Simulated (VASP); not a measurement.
# Zn (Fd-3m) in VASP: a series of runs

The runs below take Zn through relaxation of cell and atoms, with PBE.

Program: VASP 6.6.1. These are calculated values, not measurements. Logs are shortened: lines on timing, memory, paths and dates and some standing lists are left out, and cuts for length are marked.

### Step 1. The cell of the first run

The structure is cubic, space group Fd-3m (No. 227). Conventional cell: a = 4.880 Å, b = 4.880 Å, c = 4.880 Å, α = 90.00°, β = 90.00°, γ = 90.00°. Zn (site symmetry -43m) has 4 Zn at 2.11 Å within 2.8 Å.

This isn't the form of Zn at room conditions, which is hcp.

### Step 2. Relaxation of cell and atoms, PBE, target pressure 22 GPa, at which the enthalpy is minimised

Contents of INCAR:

```
PREC = Accurate
ENCUT = 600
EDIFF = 1E-7
ISMEAR = -1
SIGMA = 0.08
LREAL = F
LASPH = T
NELM = 100
ALGO = Normal
ISIF = 3
LWAVE = F
LCHARG = F
GGA = PE
IBRION = 2
NSW = 60
EDIFFG = -0.005
PSTRESS = 220.0
```

Contents of KPOINTS:

```
regular mesh
0
Gamma
  13 13 13
```

Contents of POSCAR:

```
Zn
1.0
    0.0000000000      2.4397710468      2.4397710468
    2.4397710468      0.0000000000      2.4397710468
    2.4397710468      2.4397710468      0.0000000000
Zn
2
Direct
   -0.1250000000     -0.1250000000     -0.1250000000
    0.1250000000      0.1250000000      0.1250000000
```

Potentials or basis: VASP PAW PBE potentials, release 64 (Zn).

Launch:

```bash
$ cat potpaw_PBE.64/Zn/POTCAR > POTCAR
$ mpirun -np 1 vasp_std > vasp.out
```

OUTCAR:

```text
PREC = Accurate
   ENCUT = 600
   EDIFF = 1E-7
   ISMEAR = -1
   LREAL = F
   LASPH = T
   NELM = 100
   ISIF = 3
   GGA = PE
   IBRION = 2
   NSW = 60
   EDIFFG = -0.005
   PSTRESS = 220.0

 ion  position               nearest neighbor table
   1  0.875  0.875  0.875-   2 2.11   2 2.11   2 2.11   2 2.11
   2  0.125  0.125  0.125-   1 2.11   1 2.11   1 2.11   1 2.11

  LATTYP: Found a face centered cubic cell.
 ALAT       =     4.8795420936

  Lattice vectors:

 A1 = (   0.0000000000,   2.4397710468,   2.4397710468)
 A2 = (   2.4397710468,   0.0000000000,   2.4397710468)
 A3 = (   2.4397710468,   2.4397710468,   0.0000000000)

Analysis of symmetry for initial positions (statically):
=====================================================================
 Subroutine PRICEL returns:
 Original cell was already a primitive cell.

 Routine SETGRP: Setting up the symmetry group for a
 face centered cubic supercell.

 Subroutine GETGRP returns: Found 48 space group operations
 (whereof 12 operations were pure point group operations)
 out of a pool of 48 trial point group operations.

The static configuration has the point symmetry D_3d.
 The point group associated with its full space group is O_h .

Analysis of symmetry for dynamics (positions and initial velocities):
=====================================================================
 Subroutine PRICEL returns:
 Original cell was already a primitive cell.

 Routine SETGRP: Setting up the symmetry group for a
 face centered cubic supercell.

 Subroutine GETGRP returns: Found 48 space group operations
 (whereof 12 operations were pure point group operations)
 out of a pool of 48 trial point group operations.

The dynamic configuration has the point symmetry D_3d.
 The point group associated with its full space group is O_h .

 Subroutine INISYM returns: Found 48 space group operations
 (whereof 12 operations are pure point group operations),
 and found     1 'primitive' translations

----------------------------------------------------------------------------------------

                                     Primitive cell

  volume of cell :      29.0454

  direct lattice vectors                    reciprocal lattice vectors
     0.000000000  2.439771047  2.439771047    -0.204937263  0.204937263  0.204937263
     2.439771047  0.000000000  2.439771047     0.204937263 -0.204937263  0.204937263
     2.439771047  2.439771047  0.000000000     0.204937263  0.204937263 -0.204937263

  length of vectors
     3.450357303  3.450357303  3.450357303     0.354961751  0.354961751  0.354961751

  position of ions in fractional coordinates (direct lattice)
     0.875000000  0.875000000  0.875000000
     0.125000000  0.125000000  0.125000000

  ion indices of the primitive-cell ions
   primitive index   ion index
                 1           1
                 2           2

----------------------------------------------------------------------------------------

 KPOINTS: regular mesh

Automatic generation of k-mesh.
 Grid dimensions read from file:
 generate k-points for:   13   13   13

 Generating k-lattice:

  Cartesian coordinates                     Fractional coordinates (reciprocal lattice)
    -0.015764405  0.015764405  0.015764405     0.076923077  0.000000000  0.000000000
     0.015764405 -0.015764405  0.015764405     0.000000000  0.076923077  0.000000000
     0.015764405  0.015764405 -0.015764405     0.000000000  0.000000000  0.076923077

  Length of vectors
     0.027304750  0.027304750  0.027304750

  Shift w.r.t. Gamma in fractional coordinates (k-lattice)
     0.000000000  0.000000000  0.000000000

 Subroutine IBZKPT returns following result:
 ===========================================

 Found     84 irreducible k-points:

 Following reciprocal coordinates:
            Coordinates               Weight
  0.000000  0.000000  0.000000      1.000000
  0.076923  0.000000  0.000000      8.000000
  0.153846  0.000000  0.000000      8.000000
  0.230769  0.000000  0.000000      8.000000
  0.307692  0.000000  0.000000      8.000000
  0.384615  0.000000  0.000000      8.000000
[... 16 lines left out ...]
  0.384615  0.153846  0.000000     24.000000
  0.461538  0.153846  0.000000     24.000000
 [... further k-points ...]
   k-points           NKPTS =     84   k-points in BZ     NKDIM =     84   number of bands    NBANDS=     16
   number of dos      NEDOS =    301   number of ions     NIONS =      2
   total plane-waves  NPLWV =  21952
   dimension x,y,z NGX =    28 NGY =   28 NGZ =   28
   dimension x,y,z NGXF=    56 NGYF=   56 NGZF=   56
   ions per type =               2
   NGX,Y,Z   is equivalent  to a cutoff of  13.49, 13.49, 13.49 a.u.
   NGXF,Y,Z  is equivalent  to a cutoff of  26.98, 26.98, 26.98 a.u.
 SYSTEM =  unknown system
   PREC   = accura    normal or accurate (medium, high low for compatibility)
   ISTART =      0    job   : 0-new  1-cont  2-samecut
   ICHARG =      2    charge: 1-file 2-atom 10-const
   ISPIN  =      1    spin polarized calculation?
   LNONCOLLINEAR =      F non collinear calculations
   LSORBIT =      F    spin-orbit coupling
   LASPH  =      T    aspherical Exc in radial PAW
   ENCUT  =  600.0 eV  44.10 Ry    6.64 a.u.   6.89  6.89  6.89*2*pi/ulx,y,z
   NELM   =    100;   NELMIN=  2; NELMDL= -5     # of ELM steps
   EDIFF  = 0.1E-06   stopping-criterion for ELM
   LREAL  =      F    real-space projection
   EDIFFG = -.5E-02   stopping-criterion for IOM
   NSW    =     60    number of steps for IOM
   IBRION =      2    ionic relax: 0-MD 1-quasi-New 2-CG
   NFREE  =      1    steps in history (QN), initial steepest desc. (CG)
   ISIF   =      3    stress and relaxation
   ISYM   =      2    0-nonsym 1-usesym 2-fastsym
   POTIM  = 0.5000    time-step for ionic-motion
   TEBEG  =    0.0;   TEEND  =   0.0 temperature during run
   PSTRESS=  220.0 pullay stress
   NELECT =      24.0000    total number of electrons
   NUPDOWN=      -1.0000    fix difference up-down
   EMIN   =  10.00;   EMAX   =-10.00  energy-range for DOS
   EFERMI =   0.00;   METHOD = LEGACY
   ISMEAR =    -1;   SIGMA  =   0.08  broadening in eV -4-tet -1-fermi 0-gaus
   EFERMI_NEDOS =   21; number of points for ismear=-14 and -15
   IALGO  =     38    algorithm
   IMIX   =      4    mixing-type and parameters
     AMIX     =   0.40;   BMIX     =  1.00
     AMIX_MAG =   1.60;   BMIX_MAG =  1.00
  volume/ion in A,a.u.               =      14.52        98.00
  Fermi-wavevector in a.u.,A,eV,Ry     =   1.536218  2.903031 32.109282  2.359966
  Thomas-Fermi vector in A             =   2.642897
   LORBIT       =      0    0 simple, 1 ext, 2 COOP (PROOUT), +10 PAW based schemes
   GGA     = PE    functional components
   LHFCALC =     F    Hartree Fock is set to
   AEXX    =    0.0000 exact exchange contribution
   IVDW    =     0    specifies the selected vdW correction
   LEPSILON=     F    determine dielectric tensor
   LRPA    =     F    only Hartree local field effects (RPA)
 conjugate gradient relaxation of ions
 non-spin polarized calculation
  energy-cutoff  :      600.00
  volume of cell :       29.05
 maximum number of plane-waves:       982
   NGX = 13   NGY = 13   NGZ = 13

--------------------------------------- Ionic step        1  -------------------------------------------

 number of electron      23.9999984 magnetization

 Free energy of the ion-electron system (eV)
  ---------------------------------------------------
  ext. energy  EPLUGINS =         0.00000000
  ---------------------------------------------------
  free energy    TOTEN  =         0.79346084 eV

  energy without entropy =        0.80532895  energy(sigma->0) =        0.79939489

------------------------ aborting loop because EDIFF is reached ----------------------------------------

  FORCE on cell =-STRESS in cart. coord.  units (eV):
  Direction    XX          YY          ZZ          XY          YZ          ZX
  --------------------------------------------------------------------------------------
  -------------------------------------------------------------------------------------
  Total        9.9793868      9.9793868      9.9793868      0.0000000      0.0000000      0.0000000
  in kB      550.4745248    550.4745248    550.4745248      0.0000000      0.0000000      0.0000000
  external PRESSURE =     330.4745248 kB  Pullay stress =     220.0000000 kB
[... 23 lines left out ...]
  enthalpy is  TOTEN    =         4.7817745650 eV   P V=        3.9883137295

--------------------------------------- Ionic step        2  -------------------------------------------

 number of electron      23.9999995 magnetization

 E-fermi :   0.8075     XC(G=0):  -9.5155

 val. band max:        0.7972312805   @ k =   0.3077   0.0769   0.0000
 cond. band min:       0.8133137421   @ k =  -0.3846   0.4615   0.0769
 fundamental gap:      0.0160824616
 Fermi energy:         0.8075443862

 k-point     1 :       0.0000    0.0000    0.0000
  band No.  band energies     occupation
      1      -7.3489      2.00000
      2      -6.9791      2.00000
      3      -6.9791      2.00000
      4      -6.9791      2.00000
      5      -6.9348      2.00000
      6      -6.9348      2.00000
[... 8 lines left out ...]
     15       8.0085      0.00000
     16       8.0085      0.00000
[... 504 lines left out ...]
  FREE ENERGIE OF THE ION-ELECTRON SYSTEM (eV)
  ---------------------------------------------------
  free  energy   TOTEN  =        -0.6186084773 eV

  energy  without entropy=       -0.6036426260  energy(sigma->0) =       -0.61112555

  enthalpy is  TOTEN    =         4.2443215270 eV   P V=        4.8629300043

[... ionic steps 4 to 15 ...]

--------------------------------------- Ionic step       16  -------------------------------------------

 number of electron      23.9999971 magnetization

------------------------ aborting loop because EDIFF is reached ----------------------------------------

  FORCE on cell =-STRESS in cart. coord.  units (eV):
  Direction    XX          YY          ZZ          XY          YZ          ZX
  --------------------------------------------------------------------------------------
  -------------------------------------------------------------------------------------
  Total        4.8658473      4.8658473      4.8658473     -0.0000000      0.0000000      0.0000000
  in kB      222.0478619    222.0478619    222.0478619     -0.0000000      0.0000000      0.0000000
  external PRESSURE =       2.0478619 kB  Pullay stress =     220.0000000 kB
[... 61 lines left out ...]
  enthalpy is  TOTEN    =         4.2437002366 eV   P V=        4.8231472453

--------------------------------------- Ionic step       18  -------------------------------------------

 number of electron      23.9999971 magnetization

 Free energy of the ion-electron system (eV)
  ---------------------------------------------------
  ext. energy  EPLUGINS =         0.00000000
  ---------------------------------------------------
  free energy    TOTEN  =        -0.58381749 eV

  energy without entropy =       -0.56891789  energy(sigma->0) =       -0.57636769

 E-fermi :   1.8806     XC(G=0): -10.5441

 val. band max:        1.8669307085   @ k =  -0.3077   0.4615   0.2308
 cond. band min:       1.9782688407   @ k =  -0.4615   0.3846   0.0769
 fundamental gap:      0.1113381322
 Fermi energy:         1.8805999334

 k-point     1 :       0.0000    0.0000    0.0000
  band No.  band energies     occupation
      1      -7.4749      2.00000
      2      -6.4761      2.00000
      3      -6.4761      2.00000
      4      -6.4761      2.00000
      5      -6.4316      2.00000
      6      -6.4316      2.00000
[... 8 lines left out ...]
     15      10.1540      0.00000
     16      10.1540      0.00000
[... 466 lines left out ...]
  FREE ENERGIE OF THE ION-ELECTRON SYSTEM (eV)
  ---------------------------------------------------
  free  energy   TOTEN  =        -0.5838174866 eV

  energy  without entropy=       -0.5689178907  energy(sigma->0) =       -0.57636769

  enthalpy is  TOTEN    =         4.2436832443 eV   P V=        4.8275007310

 reached required accuracy - stopping structural energy minimisation
```

Run time: 7.4 min. Hardware: 1 thread of Intel Xeon 8259CL, shared host; peak memory 0.19 GiB.

Results:

| Property | Result |
| --- | --- |
| Free energy | -0.5838 eV |
| Relaxed volume | 17.58 Å³/atom |
| Relaxed cell | a = 3.677 Å, b = 3.677 Å, c = 3.677 Å, α = 60.00°, β = 60.00°, γ = 60.00° |
| Space group after relaxing (to 0.1 Å) | Fd-3m (No. 227) |
| Energy change on relaxing (the run minimises the enthalpy) | -688.6 meV/atom |
| Ionic steps | 18 |
| Pressure after relaxing | 22.0 GPa |
| Band gap on the k mesh | zero (bands 12 and 13 overlap by 8.23 eV) |

Step by step:
```csv
step,energy change (eV),largest force (eV/Å),pressure (GPa),volume (Å³)
1,0.0000,0.0000,55.05,29.05
2,-1.9997,0.0000,4.72,43.55
3,-1.4121,0.0000,21.20,35.41
4,-1.3859,0.0000,21.82,35.22
5,-1.3678,0.0000,22.27,35.09
6,-1.3680,0.0000,22.25,35.09
7,-1.3685,0.0000,22.27,35.09
8,-1.3685,0.0000,22.25,35.09
9,-1.3685,0.0000,22.25,35.09
10,-1.3686,0.0000,22.25,35.09
11,-1.3686,0.0000,22.24,35.09
12,-1.3687,0.0000,22.23,35.09
13,-1.3688,0.0000,22.24,35.10
14,-1.3691,0.0000,22.23,35.10
15,-1.3696,0.0000,22.24,35.10
16,-1.3707,0.0000,22.20,35.11
17,-1.3729,0.0000,22.15,35.13
18,-1.3773,0.0000,22.04,35.16
```

Final structure:
```
Zn
1.0
     0.00000    2.60012    2.60012
     2.60012    0.00000    2.60012
     2.60012    2.60012    0.00000
Zn
2
Direct
  0.87500 0.87500 0.87500
  0.12500 0.12500 0.12500
```

Caveat: the cell is relaxed towards a set pressure, so the run minimises the enthalpy, not the energy; the volume moved by over 15 % at a fixed basis, so the end points are rough.

### Step 3. Relaxation of cell and atoms, PBE, target pressure 22 GPa, at which the enthalpy is minimised

This run uses another cell than the first one, of 17.50 Å³/atom.

Contents of INCAR:

```
PREC = Accurate
ENCUT = 600
EDIFF = 1E-6
ISMEAR = -1
SIGMA = 0.08
LREAL = False
LASPH = True
NELM = 80
ALGO = Normal
ISIF = 3
LWAVE = False
LCHARG = False
GGA = PE
IBRION = 2
NSW = 32
EDIFFG = -0.005
PSTRESS = 220.0
```

KPOINTS is that of step 2.

Contents of POSCAR:

```
Zn
1.0
    0.0000000000      2.5961294806      2.5961294806
    2.5961294806      0.0000000000      2.5961294806
    2.5961294806      2.5961294806      0.0000000000
Zn
2
Direct
   -0.1250000000     -0.1250000000     -0.1250000000
    0.1250000000      0.1250000000      0.1250000000
```

Potentials or basis: VASP PAW PBE potentials, release 64 (Zn).

Launch:

```bash
$ cat potpaw_PBE.64/Zn/POTCAR > POTCAR
$ mpirun -np 1 vasp_std > vasp.out
```

Wall time 2.8 min (1 thread of Intel Xeon 8259CL, shared host); peak memory 0.2 GiB.

It converged, with:

* Free energy: -0.5872 eV
* Relaxed volume: 17.59 Å³/atom
* Relaxed cell: a = 3.678 Å, b = 3.678 Å, c = 3.678 Å, α = 60.00°, β = 60.00°, γ = 60.00°
* Space group after relaxing (to 0.1 Å): Fd-3m (No. 227)
* Energy change on relaxing (the run minimises the enthalpy): -12.2 meV/atom
* Ionic steps: 4
* Pressure after relaxing: 22.0 GPa
* Band gap on the k mesh: zero (bands 12 and 13 overlap by 8.23 eV)

Step by step:
```csv
step,energy change (eV),largest force (eV/Å),pressure (GPa),volume (Å³)
1,0.0000,0.0000,22.56,35.00
2,-0.0423,0.0000,21.52,35.30
3,-0.0211,0.0000,22.09,35.15
4,-0.0244,0.0000,21.96,35.17
```

Final structure:
```xyz
2
Lattice="0.0000 2.6005 2.6005 2.6005 0.0000 2.6005 2.6005 2.6005 0.0000" Properties=species:S:1:pos:R:3 pbc="T T T"
Zn    4.5508    4.5508    4.5508
Zn    0.6501    0.6501    0.6501
```

Levels at points of the mesh, in eV from the Fermi level:
| k point | band 10 | band 11 | band 12 | band 13 | band 14 | band 15 |
| --- | --- | --- | --- | --- | --- | --- |
| (0.00, 0.00, 0.00) | -6.93 | -6.93 | 6.99 | 6.99 | 6.99 | 8.27 |

Caveat: the cell is relaxed towards a set pressure, so the run minimises the enthalpy, not the energy.

The gap in the log of VASP goes by the Fermi energy; the results here count the filled bands.